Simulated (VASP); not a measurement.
Set up this calculation in VASP 6.6.1, as the native input.

* Task: single point
* Functional: BLYP
* Dispersion: D4
* Potentials or basis: VASP PAW PBE potentials, release 64 (Te, Pt)
* Cutoff: 500 eV
* k mesh: 8 × 8 × 8
* Occupations: fermi-dirac, width 0.05 eV
* Spin: no spin polarisation
* Dipole correction: no
* Further INCAR settings: ALGO = Normal; EDIFF = 1e-06; NBANDS = 15

The structure of TePt lies in POSCAR:

```
TePt
1.0
    0.0000000000      3.0032186345      3.0032186345
    3.0032186345      0.0000000000      3.0032186345
    3.0032186345      3.0032186345      0.0000000000
Te Pt
1 1
Direct
    0.7500000000      0.7500000000      0.7500000000
    0.0000000000      0.0000000000      0.0000000000
```

These files were run (other wordings do the same):

INCAR

```
PREC = Accurate
ENCUT = 500
EDIFF = 1E-6
ISMEAR = -1
SIGMA = 0.05
LREAL = F
LASPH = T
NELM = 120
ALGO = Normal
ISIF = 2
LWAVE = F
LCHARG = T
GGA = B5
ALDAX = 1.0
AGGAX = 1.0
AGGAC = 1.0
ALDAC = 0.0
IVDW = 13
VDW_S6 = 1.0
VDW_S8 = 2.34076671
VDW_A1 = 0.44488865
VDW_A2 = 4.0933009
LELF = T
LVHAR = T
NBANDS = 15
GGA_COMPAT = F
```

KPOINTS

```
Automatic mesh
0
Gamma
  8 8 8
```

Potentials or basis: VASP PAW PBE potentials, release 64 (Te, Pt).

Launch:

```bash
$ cat potpaw_PBE.64/Te/POTCAR potpaw_PBE.64/Pt/POTCAR > POTCAR
$ mpirun -np 1 vasp_std > vasp.out
```

Results of the run:

| Property | Result |
| --- | --- |
| Pressure | 0.3 GPa |
| Band gap on the k mesh | zero (bands 8 and 9 overlap by 3.85 eV) |
| Dispersion energy per atom | -1.003 eV |

Caveat: the dispersion term is far too large for a dense solid, which distorts pressure and volume; the PAW data sets were made with another functional, which shifts forces and pressure a little; spin-orbit coupling is left out, which moves the levels of the heavy elements.

Wall time 40 s on 1 thread of Intel Xeon 8481C, on a shared host, peak memory 0.19 GiB.
